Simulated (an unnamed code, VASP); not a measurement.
Si3BTe2: VASP beside the unnamed code

```xyz
6
Lattice="3.3164 0.0000 0.0000 0.0000 3.3164 0.0000 0.0000 0.0000 9.8801" Properties=species:S:1:pos:R:3 pbc="T T T"
Si    1.6582    1.6582    1.1415
Si    1.6582    1.6582    4.9400
Si    1.6582    1.6582    8.7386
B     0.0000    0.0000    0.0000
Te    0.0000    0.0000    3.1125
Te    0.0000    0.0000    6.7676
```

Change from the starting cell: species swapped into the Pr3MgAl2 type (P4/mmm, No. 123).

Alike in both runs: functional PBE; k mesh 6 × 6 × 2; occupations gaussian, width 0.1 eV; no spin polarisation.

The unnamed code relaxed the structure, and its values are those at the end. VASP's run is a single point on that final structure, the one shown.

```csv
,VASP,unnamed code
version,VASP 6.6.1,unnamed code
potentials or method,"VASP PAW PBE potentials, release 64 (Si, B, Te)","scalar-relativistic, plane waves, PAW"
plane-wave cutoff (eV),520,420
valence electrons in the cell,27,47
```

```csv
,VASP,unnamed code,unnamed code less VASP
gap on the k mesh at the Fermi level (eV),none,none,-
pressure (GPa),0.0,0.0,+0.05
rms of the force components (eV/Å),0.014,0.011,-0.0025
```

A gap of «none» marks a metal or a gap that the smearing closes. VASP's potentials hold 27 valence electrons a cell and the unnamed code's 47, so a difference there can come from the potentials and not from the codes.

Spin-orbit coupling is off throughout.

Time and hardware:

|  | VASP | unnamed code |
| --- | --- | --- |
| wall time | not given | 36 s |
| run on | 1 core | 1 thread |
| processor | virtual AMD Turin | Intel Xeon 6975P-C (Granite Rapids) |
| launch command | `mpirun -np 1 vasp_std > vasp.out` | `dft run input.yaml --threads 1 --pin off --max-ram 2560MiB --backend cpu --events-out ev --progress --plain --runs-dir out` |

Each time is that of a single run on a shared host, so it is rough. The unnamed code's time covers its whole relaxation, of 9 steps. The unnamed code was a development build. These times show the scale of the cost.
